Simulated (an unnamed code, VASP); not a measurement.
## B2SbAs: VASP beside the unnamed code

The input INCAR:

```
SYSTEM = B2SbAs
  PREC = Accurate
  ENCUT = 520
  EDIFF = 1E-6
  ISMEAR = 0
  SIGMA = 0.01
  LREAL = .FALSE.
  LASPH = .TRUE.
  NELM = 100
  ALGO = Normal
  ISIF = 2
  LWAVE = .FALSE.
  LCHARG = .TRUE.
  GGA = PE
  LELF = .TRUE.
  LVHAR = .TRUE.
  NBANDS = 16
```

Contents of KPOINTS:

```
Automatic mesh
0
G
  8 8 6
  0 0 0
```

File POSCAR:

```
B2SbAs
1.0
    3.5470589556      0.0000000000      0.0000000000
    0.0000000000      3.5470589556      0.0000000000
    0.0000000000      0.0000000000      5.0342303853
As B Sb
1 2 1
Direct
    0.0000000000      0.0000000000      0.0000000000
    0.0000000000      0.5000000000      0.7698922570
    0.5000000000      0.0000000000      0.2301077430
    0.5000000000      0.5000000000      0.5000000000
```

Input for the unnamed code:

```yaml
crystal:
  lattice:
    - [3.5470589556, 0.0, 0.0]
    - [0.0, 3.5470589556, 0.0]
    - [0.0, 0.0, 5.0342303853]
  atoms:
    - { symbol: As, position: [0.0, 0.0, 0.0] }
    - { symbol: B, position: [0.0, 0.5, 0.769892257] }
    - { symbol: Sb, position: [0.5, 0.5, 0.5] }
    - { symbol: B, position: [0.5, 0.0, 0.230107743] }
kpoints:
  mp_grid: { grid: [8, 8, 6] }
  band_path:
    path:
      - [0.0, 0.0, 0.0]
      - [0.0, 0.5, 0.0]
      - [0.5, 0.5, 0.0]
      - [0.0, 0.0, 0.5]
      - [0.0, 0.5, 0.5]
      - [0.5, 0.5, 0.5]
      - [0.0, 0.0, 0.1875]
    npoints: 1
hamiltonian:
  xc: pbe
scf:
  occupations: { method: fixed }
  n_extra_bands: 5
output:
  forces: true
  stress: true
  eigenvalues: true
```

Alike in both runs: task single point; functional PBE; k mesh 8 × 8 × 6; no spin polarisation.

|  | VASP | unnamed code |
| --- | --- | --- |
| version | VASP 6.6.1 | unnamed code |
| potentials or method | VASP PAW PBE potentials, release 64 (As, B, Sb) | plane waves, PAW |
| plane-wave cutoff (eV) | 520 | 420 |
| occupations | gaussian, width 0.01 eV | fixed |
| valence electrons in the cell | 16 | 36 |

The unnamed code gave:

| Property | Result |
| --- | --- |
| gap on the k mesh at the Fermi level (eV) | 0.82 |
| pressure (GPa) | 1.7 |
| rms of the force components (eV/Å) | 0.013 |

Problem. Which values does VASP return?

Solution. gap on the k mesh at the Fermi level (eV): 0.82; pressure (GPa): 2.2; rms of the force components (eV/Å): 0.029.

VASP's potentials hold 16 valence electrons a cell and the unnamed code's 36, so a difference there can come from the potentials and not from the codes.

Neither program's run includes spin-orbit coupling.

Run times:

- unnamed code: 5.8 s of wall time on 2 threads of an Arm Neoverse V1, started by `dft run input.yaml --threads 2 --pin off --max-ram 2764MiB --backend cpu --events-out ev --progress --plain --runs-dir out`.

Each time is that of a single run on a shared host, so it is rough. A run may also have computed things that aren't shown. The unnamed code was a development build. These times show the scale of the cost.
